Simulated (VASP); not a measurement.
Crystal: TiS2.

```xyz
3
Lattice="3.1674 0.0000 0.0000 -1.5837 2.7431 0.0000 0.0000 0.0000 5.2868" Properties=species:S:1:pos:R:3 pbc="T T T"
Ti    0.0000    0.0000    0.0000
S     1.5837    0.9144    3.9651
S     0.0000    1.8287    1.3217
```

This cell differs from its parent crystal: volume scaled by 0.8.

* Program: VASP 6.6.1
* Task: relaxation of cell and atoms
* Functional: PBEsol
* Dispersion: D3(BJ)
* Potentials or basis: VASP PAW PBE potentials, release 64 (Ti_sv, S)
* Cutoff: 500 eV
* k mesh: 7 × 7 × 4
* Occupations: fermi-dirac, width 0.05 eV
* Spin: non-collinear spin, zero start, spin-orbit coupling
* Starting moments: [[0.0, 0.0, 0.0], [0.0, 0.0, 0.0], [0.0, 0.0, 0.0]] μB

At the start: pressure 23.2 GPa; volume 15.31 Å³/atom.

Task: Where does the relaxation end?

Result: Over 13 steps the energy falls by 184.7 meV/atom and the volume is 16.72 Å³/atom (+9.2 %); space group P-3m1 (No. 164, to 0.05 Å); moment 0.00 μB per cell.

Step by step:
| step | energy change (eV) | largest force (eV/Å) | pressure (GPa) | volume (Å³) |
| --- | --- | --- | --- | --- |
| 1 | 0.0000 | 2.9759 | 23.20 | 45.93 |
| 2 | 0.4422 | 2.4333 | -18.33 | 62.30 |
| 3 | -0.5405 | 0.0349 | -1.57 | 52.00 |
| 4 | -0.5428 | 0.0920 | -0.59 | 51.65 |
| 5 | -0.5429 | 0.1355 | -0.25 | 51.53 |
| 6 | -0.5459 | 0.1366 | -0.18 | 51.32 |
| 7 | -0.5510 | 0.1355 | 0.06 | 50.82 |
| 8 | -0.5498 | 0.1107 | 0.74 | 49.81 |
| 9 | -0.5526 | 0.1341 | 0.33 | 50.40 |
| 10 | -0.5526 | 0.1027 | -1.01 | 50.54 |
| 11 | -0.5536 | 0.0132 | -0.36 | 50.47 |
| 12 | -0.5541 | 0.0025 | -0.05 | 50.18 |
| 13 | -0.5541 | 0.0040 | -0.01 | 50.16 |

Final structure:
```
Ti S
1.0
     3.28910    0.00000    0.00000
    -1.64455    2.84844    0.00000
     0.00000    0.00000    5.35349
Ti S
1 2
Direct
  0.00000 0.00000 0.00000
  0.66667 0.33333 0.73081
  0.33333 0.66667 0.26919
```

Caveat: the cell differs from its parent crystal (volume scaled by 0.8); the PAW data sets were made with another functional, which shifts forces and pressure a little.

Cost: the PBEsol+D3(BJ) cell relaxation with spin-orbit coupling behind this (3 atoms in its input) took 18 min on one MPI rank of AMD EPYC 7R43 (Zen 3). Launch command: `mpirun -np 1 vasp_ncl > vasp.out`. The host was shared with other jobs.
